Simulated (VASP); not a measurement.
**Ir: single point with r2SCAN**

Ir:

```
Ir
1.0
     2.69221    0.00000    0.00000
    -1.34610    2.33152    0.00000
     0.00000    0.00000    4.36780
Ir
2
Direct
  0.33333 0.66667 0.25000
  0.66667 0.33333 0.75000
```

This isn't the form of Ir at room conditions, which is fcc.

* Program: VASP 6.6.1
* Task: single point
* Functional: r2SCAN
* Potentials or basis: VASP PAW PBE potentials, release 64 (Ir_sv_GW)
* Cutoff: 620 eV
* k mesh: 15 × 15 × 8
* Occupations: fermi-dirac, width 0.1 eV
* Spin: no spin polarisation

```
Pressure               : 15.7 GPa
Band gap on the k mesh : zero (bands 17 and 18 overlap by 3.58 eV)
```

Levels at points of the mesh, in eV from the Fermi level:
| k point | band 15 | band 16 | band 17 | band 18 | band 19 | band 20 |
| --- | --- | --- | --- | --- | --- | --- |
| (0.00, 0.00, 0.00) | -3.50 | -2.63 | -2.63 | -0.88 | 0.29 | 0.29 |
| (0.00, 0.00, 0.50) | -4.34 | -4.34 | -0.52 | -0.52 | -0.52 | -0.52 |

Run time: 4.2 min on 1 thread of Intel(R) Xeon(R) Platinum 8488C (Sapphire Rapids) (shared host), peak memory 0.24 GiB.

Caveat: the cell stands under pressure; the PAW data sets were made with another functional, which shifts forces and pressure a little; spin-orbit coupling is left out, which moves the levels of the heavy elements.
